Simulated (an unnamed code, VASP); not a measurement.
**One calculation of As, two programs**

POSCAR

```
As
1.0
    1.7950784285      1.0363890139      5.0542643309
   -1.7950784285      1.0363890139      5.0542643309
    0.0000000000     -2.0727780278      5.0542643309
As
2
Direct
    0.7883402482      0.7883402482      0.7883402482
    0.2116597518      0.2116597518      0.2116597518
```

INCAR.step1

```
SYSTEM = As
PREC     = Accurate       ! precision mode
ENCUT    = 520            ! plane-wave cutoff, eV
ISMEAR   = -1             ! smearing method
SIGMA    = 0.1            ! smearing width, eV
LREAL    = .False.        ! projectors in reciprocal space
LASPH    = .True.         ! aspherical terms in the spheres
NELM     = 100            ! most SCF steps
NBANDS   = 12             ! bands
GGA      = PE             ! functional
ALGO     = Normal         ! electronic algorithm
EDIFF    = 1E-4           ! SCF threshold, eV
LWAVE    = .True.         ! write WAVECAR
LCHARG   = .False.        ! write CHGCAR
```

Contents of INCAR.step2:

```
SYSTEM = As
PREC     = Accurate       ! precision mode
ENCUT    = 520            ! plane-wave cutoff, eV
EDIFF    = 1E-6           ! SCF threshold, eV
ISMEAR   = -1             ! smearing method
SIGMA    = 0.1            ! smearing width, eV
LREAL    = .False.        ! projectors in reciprocal space
LASPH    = .True.         ! aspherical terms in the spheres
NELM     = 100            ! most SCF steps
ALGO     = Normal         ! electronic algorithm
ISIF     = 2              ! what is computed and relaxed
LWAVE    = .False.        ! write WAVECAR
LCHARG   = .False.        ! write CHGCAR
METAGGA  = R2SCAN         ! meta-GGA
LMIXTAU  = .True.       
NBANDS   = 12             ! bands
ISTART   = 1
```

KPOINTS

```
Automatic mesh
0
Gamma
  17 17 17
  0 0 0
```

Input for the unnamed code:

```yaml
crystal:
  lattice:
    - [1.7950784285, 1.0363890139, 5.0542643309]
    - [-1.7950784285, 1.0363890139, 5.0542643309]
    - [0.0, -2.0727780278, 5.0542643309]
  atoms:
    - { symbol: As, position: [0.7883402482, 0.7883402482, 0.7883402482] }
    - { symbol: As, position: [0.2116597518, 0.2116597518, 0.2116597518] }
hamiltonian:
  xc: r2scan
  pseudopotentials:
    kind: paw
    paw:
      As: "pseudopotentials/As.paw"
basis:
  ecutwfc: 500
  fft_grid_basis: typed
kpoints:
  mp_grid: { grid: [17, 17, 17], shift: [0, 0, 0] }
magnetization:
  spin_polarized: false
scf:
  occupations: { method: fermi_dirac, width: 0.1 }
  lower_state_search: "off"
output:
  stress: true
  write_density: true
  write_potential: true
  elf: true
  volumetric_format: npy
```

Alike in both runs: task single point; functional r2SCAN; k mesh 17 × 17 × 17; occupations fermi-dirac, width 0.1 eV; no spin polarisation.

|  | VASP | unnamed code |
| --- | --- | --- |
| version | VASP 6.6.1 | unnamed code |
| potentials or method | VASP PAW PBE potentials, release 64 (As) | plane waves (500 eV) with PAW, scalar-relativistic |
| plane-wave cutoff (eV) | 520 | 500 |
| valence electrons in the cell | 10 | 30 |

VASP gave:

* pressure (GPa): 0.1
* traceless stress, the component that is largest in VASP (GPa): 0.13

Task: Which values does the unnamed code return?

Result: Pressure (GPa): 0.0; traceless stress, the component that is largest in VASP (GPa): 0.04.

VASP's potentials were made for PBE, not for r2SCAN. VASP's potentials hold 10 valence electrons a cell and the unnamed code's 30, so a difference there can come from the potentials and not from the codes.

Run times:

- unnamed code: 40 s of wall time on 2 threads of an Arm Neoverse V1, started by `dft run input.yaml --threads 2 --pin off --max-ram 5120MiB --backend cpu --events-out ev --progress --plain --runs-dir out`.

Each time is that of a single run on a shared host, so it is rough. A run may also have computed things that aren't shown. The unnamed code was a development build.
